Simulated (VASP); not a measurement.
## SiC: vibrations by perturbation theory with LDA

SiC:

```
Si C
1.0
     0.00000    2.16456    2.16456
     2.16456    0.00000    2.16456
     2.16456    2.16456    0.00000
Si C
1 1
Cartesian
  3.2468 3.2468 3.2468
  0.0000 0.0000 0.0000
```

```
Program                : VASP 6.6.1
Task                   : vibrations by perturbation theory
Functional             : LDA
Potentials or basis    : VASP PAW LDA potentials, release 64 (Si, C)
Cutoff                 : 600 eV
k mesh                 : 8 × 8 × 8
Occupations            : gaussian, width 0.01 eV
Spin                   : no spin polarisation
Dipole correction      : no
Further INCAR settings : ALGO = Normal; EDIFF = 1e-08; NBANDS = 11; IBRION = 8; NSW = 1
```

```yaml
Electronic_dielectric_tensor_diagonal: 7.09
Born_charges_mean_of_the_diagonal: Si +2.72; C -2.72 e
Highest_phonon_frequency_at_Γ_LO-TO_splitting_left_out: 798 cm⁻¹
```

Phonon frequencies in cm⁻¹ (negative: imaginary):
```
              q point        frequencies
(0.000, 0.000, 0.000)  0 0 0 798 798 798
```

Electronic dielectric tensor:
```
7.09 0.00 0.00
0.00 7.09 0.00
0.00 0.00 7.09
```

Born effective charge tensors (e):
atom 1, Si
```
2.72 0.00 0.00
0.00 2.72 0.00
0.00 0.00 2.72
```
atom 2, C
```
-2.72  0.00  0.00
 0.00 -2.72  0.00
 0.00  0.00 -2.72
```

Run time: 93 s on 1 thread of Intel Xeon 8481C (shared host), peak memory 0.18 GiB.
